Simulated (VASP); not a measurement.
The system is SnF3.

```
Sn F
1.0
     0.01340    4.01229   -0.00248
     4.00158    0.01340   -0.00829
     2.01560    2.01527   -3.94401
Sn F
1 3
Direct
  0.02548 0.96757 0.97014
  0.20321 0.23070 0.52952
  0.82968 0.75385 0.47999
  0.00418 0.47437 0.02891
```

Base run:

- Program: VASP 6.6.1
- Functional: PBE
- Dispersion: D4
- Potentials or basis: VASP PAW PBE potentials, release 64 (Sn_d, F)
- Cutoff: 520 eV
- k mesh: 5 × 5 × 5
- Occupations: fermi-dirac, width 0.0647 eV
- Spin: no spin polarisation

Its results: band gap on the k mesh zero (an odd number of electrons rules out a gap without spin polarisation); pressure 19.0 GPa; largest force 6.875 eV/Å.

Task: The run is repeated on the same cell with these changes: dispersion from D4 to none. What comes out?

Result: Band gap on the k mesh zero (an odd number of electrons rules out a gap without spin polarisation); pressure 20.5 GPa; largest force 6.870 eV/Å.

Dispersion adds attraction, which lowers the pressure at fixed volume and, as a term added to the energy, leaves the levels alone.

Caveats: spin-orbit coupling is left out, which moves the levels of the heavy elements; an odd number of electrons without spin polarisation forces a metal; a magnetic or distorted state may lie lower; the stress differs along the axes, from 1 to 31 GPa (at least some runs); the stress differs along the axes, from 2 to 32 GPa (at least some runs).

Wall-clock times with 4 atoms in the input: PBE single point, 73 s; PBE+D4 single point, 74 s. They ran on one MPI rank of Intel Xeon 8481C. Launch command: `mpirun -np 1 vasp_std > vasp.out`. Each time covers all that its run computed. The hosts were shared, so the times are rough.
